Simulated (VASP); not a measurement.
# GaN: single point with r2SCAN

Crystal: GaN.

```
Ga N
1.0
     4.43986    0.01912   -0.20475
    -0.01912   -4.50804   -0.11238
     0.20475   -0.11238   -4.50100
Ga N
4 4
Direct
  0.99753 0.56204 0.44521
  0.54630 0.97429 0.56497
  0.41189 0.53774 0.03834
  0.00099 0.99998 0.03954
  0.75421 0.80592 0.62656
  0.34811 0.14601 0.71085
  0.17092 0.75639 0.36309
  0.77005 0.21762 0.21143
```

This cell differs from its parent crystal: atoms moved at random and the cell strained at random.

- Program: VASP 6.6.1
- Task: single point
- Functional: r2SCAN
- Potentials or basis: VASP PAW PBE potentials, release 64 (Ga_d, N)
- Cutoff: 520 eV
- k mesh: 6 × 6 × 6
- Occupations: gaussian, width 0.05 eV
- Spin: no spin polarisation
- Dipole correction: no
- Further INCAR settings: ALGO = Normal; EDIFF = 1e-06; NBANDS = 46

```yaml
Pressure: 158.5 GPa
Largest_force: 89.359 eV/Å
Band_gap_on_the_k_mesh: 0.21 eV (least direct gap 0.44 eV)
```

Forces on the atoms (eV/Å):
```
Ga  -54.233  67.010 -23.523
Ga  -21.581 -16.385  33.378
Ga    3.577   2.706   1.961
Ga    6.062   2.981   6.679
N    43.789  39.402 -20.721
N   -29.760 -27.119 -22.399
N    57.759 -60.312  28.127
N    -5.613  -8.284  -3.501
```

Stress tensor (GPa, compression positive):
```
222.10  33.49  56.00
 33.49 198.57 -26.78
 56.00 -26.78  54.69
```

Levels at points of the mesh, in eV from the valence-band top:
```tsv
k point	band 34	band 35	band 36	band 37	band 38	band 39
(0.00, 0.00, 0.00)	-1.91	-0.71	-0.23	0.21	2.03	2.80
(0.50, 0.00, 0.00)	-1.64	-1.11	-0.60	1.08	1.98	4.08
(0.00, 0.50, 0.00)	-2.08	-0.99	-0.16	1.36	2.52	3.30
(0.50, 0.50, 0.00)	-1.58	-0.68	-0.12	1.34	2.95	3.82
(0.00, 0.00, 0.50)	-2.35	-1.58	-0.46	1.94	3.03	3.13
(0.50, 0.00, 0.50)	-1.40	-0.62	-0.06	0.93	2.37	3.93
(0.00, 0.50, 0.50)	-1.28	-0.57	-0.13	1.11	3.44	3.98
(0.50, 0.50, 0.50)	-0.91	-0.54	-0.16	1.01	2.69	3.61
```

Wall time 44 min on 1 thread of AMD EPYC 7R43 64-Core Processor (Zen 3) (shared host), peak memory 0.41 GiB.

Caveat: the cell differs from its parent crystal (atoms moved at random and the cell strained at random); atoms lie so close that the PAW spheres overlap strongly, which falsifies energies and pressures; the cell stands under pressure; the PAW data sets were made with another functional, which shifts forces and pressure a little. A k mesh can miss the band edges.
